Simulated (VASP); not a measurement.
# InP (F-43m) in VASP: a series of runs

The runs below take InP through single point, with r2SCAN+D4.

All numbers are computed with VASP 6.6.1; they aren't measurements. Logs are shortened: lines on timing, memory, paths and dates and some standing lists are left out, and cuts for length are marked.

### Step 1. The cell of the first run

The structure is cubic, space group F-43m (No. 216). Conventional cell: a = 5.938 Å, b = 5.938 Å, c = 5.938 Å, α = 90.00°, β = 90.00°, γ = 90.00°. Within 3.4 Å of In (site symmetry -43m) lie 4 P at 2.57 Å. Within 3.4 Å of P (site symmetry -43m) lie 4 In at 2.57 Å.

### Step 2. Single point, r2SCAN+D4

POSCAR

```
InP
1.0
    0.0000000000      2.9690636329      2.9690636329
    2.9690636329      0.0000000000      2.9690636329
    2.9690636329      2.9690636329      0.0000000000
In P
1 1
Direct
    0.0000000000      0.0000000000      0.0000000000
    0.7500000000      0.7500000000      0.7500000000
```

INCAR.step1

```
PREC = Accurate
ENCUT = 520
ISMEAR = -1
SIGMA = 0.05
LREAL = F
LASPH = T
NELM = 60
NBANDS = 16
GGA = PE
ALGO = Normal
EDIFF = 1E-4
LWAVE = T
LCHARG = F
```

INCAR.step2

```
PREC = Accurate
ENCUT = 520
EDIFF = 1E-6
ISMEAR = -1
SIGMA = 0.05
LREAL = F
LASPH = T
NELM = 60
ALGO = Normal
ISIF = 2
LWAVE = F
LCHARG = F
METAGGA = R2SCAN
LMIXTAU = T
IVDW = 13
VDW_S6 = 1.0
VDW_S8 = 0.6018749
VDW_A1 = 0.51559235
VDW_A2 = 5.77342911
NBANDS = 16
ISTART = 1
```

KPOINTS

```
regular mesh
0
Gamma
  8 8 8
```

Potentials or basis: VASP PAW PBE potentials, release 64 (In_d, P).

Launch:

```console
> cat potpaw_PBE.64/In_d/POTCAR potpaw_PBE.64/P/POTCAR > POTCAR
> cp INCAR.step1 INCAR
> mpirun -np 1 vasp_std > vasp.out
> cp INCAR.step2 INCAR
> mpirun -np 1 vasp_std > vasp.out
```

OUTCAR:

```text
PREC = Accurate
   ENCUT = 520
   EDIFF = 1E-6
   ISMEAR = -1
   LREAL = F
   LASPH = T
   NELM = 60
   ISIF = 2
   METAGGA = R2SCAN
   IVDW = 13
   ISTART = 1

 ion  position               nearest neighbor table
   1  0.000  0.000  0.000-   2 2.57   2 2.57   2 2.57   2 2.57
   2  0.750  0.750  0.750-   1 2.57   1 2.57   1 2.57   1 2.57

  LATTYP: Found a face centered cubic cell.
 ALAT       =     5.9381272658

  Lattice vectors:

 A1 = (   0.0000000000,   2.9690636329,   2.9690636329)
 A2 = (   2.9690636329,   0.0000000000,   2.9690636329)
 A3 = (   2.9690636329,   2.9690636329,   0.0000000000)

Analysis of symmetry for initial positions (statically):
=====================================================================
 Subroutine PRICEL returns:
 Original cell was already a primitive cell.

 Routine SETGRP: Setting up the symmetry group for a
 face centered cubic supercell.

 Subroutine GETGRP returns: Found 24 space group operations
 (whereof 24 operations were pure point group operations)
 out of a pool of 48 trial point group operations.

The static configuration has the point symmetry T_d .

Analysis of symmetry for dynamics (positions and initial velocities):
=====================================================================
 Subroutine PRICEL returns:
 Original cell was already a primitive cell.

 Routine SETGRP: Setting up the symmetry group for a
 face centered cubic supercell.

 Subroutine GETGRP returns: Found 24 space group operations
 (whereof 24 operations were pure point group operations)
 out of a pool of 48 trial point group operations.

The dynamic configuration has the point symmetry T_d .

 Subroutine INISYM returns: Found 24 space group operations
 (whereof 24 operations are pure point group operations),
 and found     1 'primitive' translations

----------------------------------------------------------------------------------------

                                     Primitive cell

  volume of cell :      52.3466

  direct lattice vectors                    reciprocal lattice vectors
     0.000000000  2.969063633  2.969063633    -0.168403262  0.168403262  0.168403262
     2.969063633  0.000000000  2.969063633     0.168403262 -0.168403262  0.168403262
     2.969063633  2.969063633  0.000000000     0.168403262  0.168403262 -0.168403262

  length of vectors
     4.198890057  4.198890057  4.198890057     0.291683005  0.291683005  0.291683005

  position of ions in fractional coordinates (direct lattice)
     0.000000000  0.000000000  0.000000000
     0.750000000  0.750000000  0.750000000

  ion indices of the primitive-cell ions
   primitive index   ion index
                 1           1
                 2           2

----------------------------------------------------------------------------------------

 KPOINTS: regular mesh

Automatic generation of k-mesh.
 Grid dimensions read from file:
 generate k-points for:    8    8    8

 Generating k-lattice:

  Cartesian coordinates                     Fractional coordinates (reciprocal lattice)
    -0.021050408  0.021050408  0.021050408     0.125000000  0.000000000  0.000000000
     0.021050408 -0.021050408  0.021050408     0.000000000  0.125000000  0.000000000
     0.021050408  0.021050408 -0.021050408     0.000000000  0.000000000  0.125000000

  Length of vectors
     0.036460376  0.036460376  0.036460376

  Shift w.r.t. Gamma in fractional coordinates (k-lattice)
     0.000000000  0.000000000  0.000000000

 Subroutine IBZKPT returns following result:
 ===========================================

 Found     29 irreducible k-points:

 Following reciprocal coordinates:
            Coordinates               Weight
  0.000000  0.000000  0.000000      1.000000
  0.125000  0.000000  0.000000      8.000000
  0.250000  0.000000  0.000000      8.000000
  0.375000  0.000000  0.000000      8.000000
  0.500000  0.000000  0.000000      4.000000
  0.125000  0.125000  0.000000      6.000000
[... 16 lines left out ...]
  0.500000  0.250000  0.125000     48.000000
 -0.375000  0.250000  0.125000     24.000000
 [... further k-points ...]
   k-points           NKPTS =     29   k-points in BZ     NKDIM =     29   number of bands    NBANDS=     16
   number of dos      NEDOS =    301   number of ions     NIONS =      2
   total plane-waves  NPLWV =  32768
   dimension x,y,z NGX =    32 NGY =   32 NGZ =   32
   dimension x,y,z NGXF=    64 NGYF=   64 NGZF=   64
   ions per type =               1   1
   NGX,Y,Z   is equivalent  to a cutoff of  12.67, 12.67, 12.67 a.u.
   NGXF,Y,Z  is equivalent  to a cutoff of  25.34, 25.34, 25.34 a.u.
 SYSTEM =  unknown system
   PREC   = accura    normal or accurate (medium, high low for compatibility)
   ISTART =      1    job   : 0-new  1-cont  2-samecut
   ICHARG =      0    charge: 1-file 2-atom 10-const
   ISPIN  =      1    spin polarized calculation?
   LNONCOLLINEAR =      F non collinear calculations
   LSORBIT =      F    spin-orbit coupling
   LASPH  =      T    aspherical Exc in radial PAW
   ENCUT  =  520.0 eV  38.22 Ry    6.18 a.u.   7.81  7.81  7.81*2*pi/ulx,y,z
   NELM   =     60;   NELMIN=  2; NELMDL=  0     # of ELM steps
   EDIFF  = 0.1E-05   stopping-criterion for ELM
   LREAL  =      F    real-space projection
   EDIFFG = 0.1E-04   stopping-criterion for IOM
   NSW    =      0    number of steps for IOM
   IBRION =     -1    ionic relax: 0-MD 1-quasi-New 2-CG
   NFREE  =      0    steps in history (QN), initial steepest desc. (CG)
   ISIF   =      2    stress and relaxation
   ISYM   =      2    0-nonsym 1-usesym 2-fastsym
   POTIM  = 0.5000    time-step for ionic-motion
   TEBEG  =    0.0;   TEEND  =   0.0 temperature during run
   PSTRESS=    0.0 pullay stress
   NELECT =      18.0000    total number of electrons
   NUPDOWN=      -1.0000    fix difference up-down
   EMIN   =  10.00;   EMAX   =-10.00  energy-range for DOS
   EFERMI =   0.00;   METHOD = LEGACY
   ISMEAR =    -1;   SIGMA  =   0.05  broadening in eV -4-tet -1-fermi 0-gaus
   EFERMI_NEDOS =   21; number of points for ismear=-14 and -15
   IALGO  =     38    algorithm
   IMIX   =      4    mixing-type and parameters
     AMIX     =   0.40;   BMIX     =  1.00
     AMIX_MAG =   1.60;   BMIX_MAG =  1.00
  volume/ion in A,a.u.               =      26.17       176.63
  Fermi-wavevector in a.u.,A,eV,Ry     =   1.146928  2.167380 17.897701  1.315444
  Thomas-Fermi vector in A             =   2.283610
   LORBIT       =      0    0 simple, 1 ext, 2 COOP (PROOUT), +10 PAW based schemes
   METAGGA = R2SCAN    functional components
   LHFCALC =     F    Hartree Fock is set to
   AEXX    =    0.0000 exact exchange contribution
   IVDW    =    13    specifies the selected vdW correction
   LEPSILON=     F    determine dielectric tensor
   LRPA    =     F    only Hartree local field effects (RPA)
 non-spin polarized calculation
  energy-cutoff  :      520.00
  volume of cell :       52.35
 maximum number of plane-waves:      1424
   NGX = 15   NGY = 15   NGZ = 15

 number of electron      18.0000007 magnetization

 Free energy of the ion-electron system (eV)
  ---------------------------------------------------
  ext. energy  EPLUGINS =         0.00000000
  ---------------------------------------------------
  free energy    TOTEN  =       -32.29437481 eV

  energy without entropy =      -32.29437415  energy(sigma->0) =      -32.29437448

 E-fermi :   5.0910     XC(G=0):  -9.6987

 val. band max:        4.5896834962   @ k =   0.0000   0.0000   0.0000
 cond. band min:       5.5287718283   @ k =   0.0000   0.0000   0.0000
 fundamental gap:      0.9390883321
 Fermi energy:         5.0910080509

 k-point     1 :       0.0000    0.0000    0.0000
  band No.  band energies     occupation
      1      -9.9962      2.00000
      2      -9.9962      2.00000
      3      -9.9962      2.00000
      4      -9.8375      2.00000
      5      -9.8375      2.00000
      6      -7.1409      2.00000
[... 8 lines left out ...]
     15      14.4489      0.00000
     16      14.4489      0.00000

 k-point     2 :       0.1250    0.0000    0.0000
  band No.  band energies     occupation
      1     -10.0145      2.00000
      2      -9.9891      2.00000
      3      -9.9891      2.00000
      4      -9.8374      2.00000
      5      -9.8374      2.00000
      6      -6.9640      2.00000
[... 8 lines left out ...]
     15      13.8156      0.00000
     16      14.3065      0.00000

 k-point     3 :       0.2500    0.0000    0.0000
  band No.  band energies     occupation
      1     -10.0563      2.00000
      2      -9.9737      2.00000
      3      -9.9737      2.00000
      4      -9.8351      2.00000
      5      -9.8351      2.00000
      6      -6.4730      2.00000
[... 8 lines left out ...]
     15      13.5971      0.00000
     16      14.1348      0.00000

 k-point     4 :       0.3750    0.0000    0.0000
  band No.  band energies     occupation
      1     -10.0955      2.00000
      2      -9.9615      2.00000
      3      -9.9615      2.00000
      4      -9.8295      2.00000
      5      -9.8295      2.00000
      6      -5.8259      2.00000
[... 8 lines left out ...]
     15      14.5566      0.00000
     16      14.5566      0.00000

 k-point     5 :       0.5000    0.0000    0.0000
  band No.  band energies     occupation
      1     -10.1111      2.00000
      2      -9.9575      2.00000
      3      -9.9575      2.00000
      4      -9.8260      2.00000
      5      -9.8260      2.00000
      6      -5.4662      2.00000
[... 8 lines left out ...]
     15      15.7268      0.00000
     16      15.7268      0.00000

 k-point     6 :       0.1250    0.1250    0.0000
  band No.  band energies     occupation
      1     -10.0279      2.00000
      2      -9.9823      2.00000
      3      -9.9823      2.00000
      4      -9.8429      2.00000
      5      -9.8327      2.00000
      6      -6.9056      2.00000
[... 8 lines left out ...]
     15      14.6020      0.00000
     16      14.7114      0.00000

 k-point     7 :       0.2500    0.1250    0.0000
  band No.  band energies     occupation
      1     -10.0621      2.00000
      2      -9.9691      2.00000
      3      -9.9662      2.00000
      4      -9.8466      2.00000
      5      -9.8281      2.00000
      6      -6.5187      2.00000
[... 8 lines left out ...]
     15      14.4959      0.00000
     16      15.4065      0.00000

 k-point     8 :       0.3750    0.1250    0.0000
  band No.  band energies     occupation
      1     -10.0966      2.00000
      2      -9.9584      2.00000
      3      -9.9525      2.00000
      4      -9.8437      2.00000
      5      -9.8237      2.00000
      6      -5.9090      2.00000
[... 8 lines left out ...]
     15      15.0277      0.00000
     16      15.1289      0.00000

 k-point     9 :       0.5000    0.1250    0.0000
  band No.  band energies     occupation
      1     -10.1156      2.00000
      2      -9.9534      2.00000
      3      -9.9477      2.00000
      4      -9.8352      2.00000
      5      -9.8241      2.00000
      6      -5.3993      2.00000
[... 8 lines left out ...]
     15      15.6897      0.00000
     16      15.7530      0.00000
[... 172 lines left out ...]
 k-point    19 :       0.5000    0.3750    0.0000
  band No.  band energies     occupation
      1     -10.1634      2.00000
      2      -9.9100      2.00000
      3      -9.9049      2.00000
      4      -9.8745      2.00000
      5      -9.8093      2.00000
      6      -4.9612      2.00000
[... 8 lines left out ...]
     15      15.9897      0.00000
     16      17.0542      0.00000

 k-point    20 :      -0.3750    0.3750    0.0000
  band No.  band energies     occupation
      1     -10.1506      2.00000
      2      -9.9244      2.00000
      3      -9.9112      2.00000
      4      -9.8617      2.00000
      5      -9.8182      2.00000
      6      -4.8482      2.00000
[... 8 lines left out ...]
     15      14.9296      0.00000
     16      17.9889      0.00000

 k-point    21 :       0.5000    0.5000    0.0000
  band No.  band energies     occupation
      1     -10.1762      2.00000
      2      -9.8975      2.00000
      3      -9.8975      2.00000
      4      -9.8828      2.00000
      5      -9.8046      2.00000
      6      -4.8329      2.00000
[... 8 lines left out ...]
     15      15.8973      0.00000
     16      16.8891      0.00000

 k-point    22 :       0.3750    0.2500    0.1250
  band No.  band energies     occupation
      1     -10.0940      2.00000
      2      -9.9552      2.00000
      3      -9.9493      2.00000
      4      -9.8510      2.00000
      5      -9.8235      2.00000
      6      -6.0663      2.00000
[... 8 lines left out ...]
     15      15.2344      0.00000
     16      16.6552      0.00000

 k-point    23 :       0.5000    0.2500    0.1250
  band No.  band energies     occupation
      1     -10.1179      2.00000
      2      -9.9488      2.00000
      3      -9.9353      2.00000
      4      -9.8477      2.00000
      5      -9.8233      2.00000
      6      -5.4777      2.00000
[... 8 lines left out ...]
     15      15.8777      0.00000
     16      16.4809      0.00000

 k-point    24 :      -0.3750    0.2500    0.1250
  band No.  band energies     occupation
      1     -10.1266      2.00000
      2      -9.9476      2.00000
      3      -9.9303      2.00000
      4      -9.8426      2.00000
      5      -9.8257      2.00000
      6      -5.1582      2.00000
[... 8 lines left out ...]
     15      15.7675      0.00000
     16      16.4044      0.00000

 [... further k-points ...]

------------------------ aborting loop because EDIFF is reached ----------------------------------------

  DFT-D4 for vdW energy calculation

  Edisp (eV):   -0.22988

  FORCE on cell =-STRESS in cart. coord.  units (eV):
  Direction    XX          YY          ZZ          XY          YZ          ZX
  --------------------------------------------------------------------------------------
  -------------------------------------------------------------------------------------
  Total      -0.58546    -0.58546    -0.58546     0.00000     0.00000     0.00000
  in kB     -17.91923   -17.91923   -17.91923     0.00000     0.00000     0.00000
  external pressure =      -17.92 kB  Pullay stress =        0.00 kB

 VOLUME and BASIS-vectors are now :
 -----------------------------------------------------------------------------
  energy-cutoff  :      520.00
  volume of cell :       52.35
      direct lattice vectors                 reciprocal lattice vectors
     0.000000000  2.969063633  2.969063633    -0.168403262  0.168403262  0.168403262
     2.969063633  0.000000000  2.969063633     0.168403262 -0.168403262  0.168403262
     2.969063633  2.969063633  0.000000000     0.168403262  0.168403262 -0.168403262

 POSITION                                       TOTAL-FORCE (eV/Angst)
 -----------------------------------------------------------------------------------
      0.00000      0.00000      0.00000         0.000000      0.000000      0.000000
      4.45360      4.45360      4.45360        -0.000000     -0.000000     -0.000000
 -----------------------------------------------------------------------------------
    total drift:                                0.000003      0.000003      0.000003

  FREE ENERGIE OF THE ION-ELECTRON SYSTEM (eV)
  ---------------------------------------------------
  free  energy   TOTEN  =       -32.5242582201 eV

  energy  without entropy=      -32.5242575618  energy(sigma->0) =      -32.52425789
```

Run time: 31 s. Hardware: 1 thread of Intel Xeon 6975P-C (Granite Rapids), shared host; peak memory 0.19 GiB.

What came out:

| Quantity | Value |
| --- | --- |
| Free energy | -32.5243 eV |
| Pressure | -1.8 GPa |
| Band gap on the k mesh | 0.94 eV |
| Dispersion energy per atom | -0.115 eV |

Levels at points of the mesh, in eV from the valence-band top:
| k point | band 6 | band 7 | band 8 | band 9 | band 10 | band 11 | band 12 | band 13 |
| --- | --- | --- | --- | --- | --- | --- | --- | --- |
| (0.00, 0.00, 0.00) | -11.73 | 0.00 | 0.00 | 0.00 | 0.94 | 4.44 | 4.44 | 4.44 |
| (0.50, 0.00, 0.00) | -10.06 | -5.67 | -0.95 | -0.95 | 1.76 | 5.15 | 5.15 | 7.46 |
| (0.50, 0.50, 0.00) | -9.42 | -5.70 | -2.28 | -2.28 | 2.07 | 2.54 | 9.62 | 10.04 |

Caveat: the PAW data sets were made with another functional, which shifts forces and pressure a little; spin-orbit coupling is left out, which moves the levels of the heavy elements.

### Step 3. Single point, r2SCAN+D4

This run uses another cell than the first one, of 26.68 Å³/atom.

POSCAR

```
InP
1.0
    0.0000000000      2.9879753761      2.9879753761
    2.9879753761      0.0000000000      2.9879753761
    2.9879753761      2.9879753761      0.0000000000
In P
1 1
Direct
    0.0000000000      0.0000000000      0.0000000000
    0.7500000000      0.7500000000      0.7500000000
```

INCAR.step1

```
SYSTEM = InP
PREC = Accurate ; ENCUT = 520
ISMEAR = -1 ; SIGMA = 0.05
LREAL = .False. ; LASPH = .True.
NELM = 60 ; NBANDS = 16
GGA = PE ; ALGO = Normal
EDIFF = 1E-4 ; LWAVE = .True.
LCHARG = .False.
```

INCAR.step2

```
SYSTEM = InP
PREC = Accurate ; ENCUT = 520
EDIFF = 1E-6 ; ISMEAR = -1
SIGMA = 0.05 ; LREAL = .False.
LASPH = .True. ; NELM = 60
ALGO = Normal ; ISIF = 2
LWAVE = .False. ; LCHARG = .False.
METAGGA = R2SCAN ; LMIXTAU = .True.
IVDW = 13 ; VDW_S6 = 1.0
VDW_S8 = 0.6018749 ; VDW_A1 = 0.51559235
VDW_A2 = 5.77342911 ; NBANDS = 16
ISTART = 1
```

KPOINTS

```
regular mesh
0
Gamma
  8 8 8
  0 0 0
```

Potentials or basis: VASP PAW PBE potentials, release 64 (In_d, P).

Launch:

```console
> cat potpaw_PBE.64/In_d/POTCAR potpaw_PBE.64/P/POTCAR > POTCAR
> cp INCAR.step1 INCAR
> mpirun -np 1 vasp_std > vasp.out
> cp INCAR.step2 INCAR
> mpirun -np 1 vasp_std > vasp.out
```

Wall time 31 s (1 thread of Intel Xeon 6975P-C (Granite Rapids), shared host); peak memory 0.19 GiB.

Results (log left out):

| Property | Result |
| --- | --- |
| Free energy | -32.5097 eV |
| Pressure | -2.9 GPa |
| Band gap on the k mesh | 0.83 eV |
| Dispersion energy per atom | -0.113 eV |

Levels at points of the mesh, in eV from the valence-band top:
```
           k point  band 5  band 6  band 7  band 8  band 9  band 10  band 11  band 12  band 13  band 14
(0.00, 0.00, 0.00)  -14.41  -11.61    0.00    0.00    0.00     0.83     4.43     4.43     4.43     8.82
(0.50, 0.00, 0.00)  -14.40   -9.99   -5.57   -0.92   -0.92     1.71     5.15     5.15     7.41     9.80
(0.50, 0.50, 0.00)  -14.38   -9.38   -5.62   -2.22   -2.22     2.10     2.54     9.49     9.90     9.90
```

Caveat: the PAW data sets were made with another functional, which shifts forces and pressure a little; spin-orbit coupling is left out, which moves the levels of the heavy elements.
